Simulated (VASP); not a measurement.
EuAl15N16 (a cell with a defect), 32 atoms in the cell. The cell holds a defect, 32 atoms: a = 6.226 Å, b = 6.226 Å, c = 9.962 Å, α = 90.00°, β = 90.00°, γ = 120.00°. 

| Property | Result |
| --- | --- |
| Program | VASP 6.6.1 |
| Task | single point |
| Functional | PBE |
| Potentials or basis | VASP PAW PBE potentials, release 64 (Eu, Al, N) |
| Cutoff | 520 eV |
| k mesh | 4 × 4 × 2 |
| Occupations | fermi-dirac, width 0.01 eV |
| Spin | collinear spin, ferromagnetic start |
| Dipole correction | no |
| Charge | -1 |
| Further INCAR settings | LREAL = Auto; ALGO = Normal; EDIFF = 1e-07; NBANDS = 97; NELECT = 143.0 |

Potentials or basis: VASP PAW PBE potentials, release 64 (Eu, Al, N).

Run with:

```bash
$ cat potpaw_PBE.64/Eu/POTCAR potpaw_PBE.64/Al/POTCAR potpaw_PBE.64/N/POTCAR > POTCAR
$ mpirun -np 8 vasp_std > vasp.out
```

Hardware: 8 MPI ranks on AMD EPYC 7R13 Processor (Zen 3), with other jobs on the host.

Task: How long does it take, and how much memory?

Result: Wall time 11 min on 8 MPI ranks on AMD EPYC 7R13 Processor (Zen 3) (shared host), peak memory 0.97 GiB a rank. Counts: scf iterations 25, k points 14.
